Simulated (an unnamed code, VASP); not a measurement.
Al2Ga3P5: VASP beside the unnamed code

```
Al Ga P
1.0
    -1.87704    1.87704   13.27268
     1.87704   -1.87704   13.27268
     1.87704    1.87704  -13.27268
Al Ga P
2 3 5
Direct
  0.70000 0.70000 0.00000
  0.30000 0.30000 0.00000
  0.90000 0.90000 0.00000
  0.50000 0.50000 0.00000
  0.10000 0.10000 0.00000
  0.25000 0.75000 0.50000
  0.85000 0.35000 0.50000
  0.45000 0.95000 0.50000
  0.05000 0.55000 0.50000
  0.65000 0.15000 0.50000
```

Alike in both runs: task single point; functional PBE; k mesh 6 × 6 × 6; occupations gaussian, width 0.1 eV; no spin polarisation.

|  | VASP | unnamed code |
| --- | --- | --- |
| version | VASP 6.6.1 | unnamed code |
| potentials or method | VASP PAW PBE potentials, release 64 (Al, Ga_d, P) | scalar-relativistic, plane waves, PAW |
| plane-wave cutoff (eV) | 520 | 420 |
| valence electrons in the cell | 70 | 70 |

|  | VASP | unnamed code | unnamed code less VASP |
| --- | --- | --- | --- |
| gap on the k mesh at the Fermi level (eV) | 1.37 | 1.38 | +0.001 |
| least direct gap on the mesh (eV) | 1.38 | 1.38 | +0.001 |
| pressure (GPa) | 10.9 | 11.0 | +0.12 |
| traceless stress, the component that is largest in VASP (GPa) | -0.13 | -0.13 | -0.002 |
| rms of the force components (eV/Å) | 0.017 | 0.016 | -0.0002 |

Atom by atom the forces differ by 0.001 eV/Å (rms over components). With one functional, cell and mesh, what is left measures potentials, basis and numerics.

Cost of the runs:

|  | VASP | unnamed code |
| --- | --- | --- |
| wall time | not given | 12 s |
| run on | 1 core | 4 threads |
| processor | Intel Xeon 6975P-C (Granite Rapids) | AMD EPYC (Zen 3) |
| launch command | `mpirun -np 1 vasp_std > vasp.out` | `dft run input.yaml --threads 4 --pin off --max-ram 8192MiB --backend cpu --events-out ev --progress --plain --runs-dir out` |

Each time is that of a single run on a shared host, so it is rough. A time includes anything else that the run computed. The unnamed code was a development build.
